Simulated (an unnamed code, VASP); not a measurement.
HfO2 in VASP and in the unnamed code

Contents of INCAR:

```
PREC = Accurate
ENCUT = 600
EDIFF = 1E-6
ISMEAR = 0
SIGMA = 0.01
LREAL = F
LASPH = T
NELM = 80
ALGO = Normal
ISIF = 3
LWAVE = F
LCHARG = F
GGA = PS
IBRION = 2
NSW = 80
EDIFFG = -0.001
```

The input KPOINTS:

```
regular mesh
0
Gamma
  6 6 6
```

Contents of POSCAR:

```
HfO2
1.0
    3.5670489357      0.0000000000      0.0000000000
    0.0000000000      3.5670489357      0.0000000000
    0.0000000000      0.0000000000      5.1659323253
Hf O
2 4
Direct
    0.5000000000      0.5000000000      0.5000000000
    0.0000000000      0.0000000000      0.0000000000
    0.0000000000      0.5000000000      0.7001030873
    0.5000000000      0.0000000000      0.7998969127
    0.5000000000      0.0000000000      0.2998969127
    0.0000000000      0.5000000000      0.2001030873
```

Input for the unnamed code:

```yaml
crystal:
  lattice:
    - [3.5670489357, 0.0, 0.0]
    - [0.0, 3.5670489357, 0.0]
    - [0.0, 0.0, 5.1659323253]
  atoms:
    - { symbol: Hf, position: [0.5, 0.5, 0.5] }
    - { symbol: Hf, position: [0.0, 0.0, 0.0] }
    - { symbol: O, position: [0.0, 0.5, 0.7001030873] }
    - { symbol: O, position: [0.5, 0.0, 0.7998969127] }
    - { symbol: O, position: [0.5, 0.0, 0.2998969127] }
    - { symbol: O, position: [0.0, 0.5, 0.2001030873] }
basis:
  ecutwfc: 420
kpoints:
  mp_grid: { grid: [6, 6, 6] }
hamiltonian:
  xc: pbesol
scf:
  occupations: { method: fixed }
output:
  forces: true
  stress: true
  eigenvalues: true
relax:
  adjacent_minimum: "off"
  f_tol: 0.001
  max_steps: 60
  cell: { stress_tol: 0.01 }
```

Alike in both runs: task relaxation of cell and atoms; functional PBEsol; k mesh 6 × 6 × 6; no spin polarisation.

|  | VASP | unnamed code |
| --- | --- | --- |
| version | VASP 6.6.1 | unnamed code |
| potentials or method | VASP PAW PBE potentials, release 64 (Hf_pv, O) | scalar-relativistic, plane waves, PAW |
| plane-wave cutoff (eV) | 600 | 420 |
| occupations | gaussian, width 0.01 eV | fixed |
| valence electrons in the cell | 44 | 76 |

|  | VASP | unnamed code | unnamed code less VASP |
| --- | --- | --- | --- |
| gap on the k mesh at the Fermi level, each at its own relaxed structure (eV) | 4.58 | 4.57 | -0.015 |
| relaxed volume (Å³/atom) | 10.78 | 10.96 | +0.177 |
| relaxed length of the cell vector where the two differ most in proportion (Å) | 5.128 | 5.166 | +0.0377 |

VASP's potentials were made for PBE, not for PBEsol. VASP's potentials hold 44 valence electrons a cell and the unnamed code's 76, so a difference there can come from the potentials and not from the codes.

Neither program's run includes spin-orbit coupling.

Run times:

- unnamed code: 8.4 s of wall time on 1 thread of an Intel Xeon 6975P-C (Granite Rapids), started by `dft run input.yaml --threads 1 --pin off --max-ram 3072MiB --backend cpu --events-out ev --progress --plain --runs-dir out`.

Each run was timed once on a host shared with other jobs, which can slow it. The unnamed code's time covers its whole relaxation, of 2 steps. The unnamed code was a development build. These times show the scale of the cost.
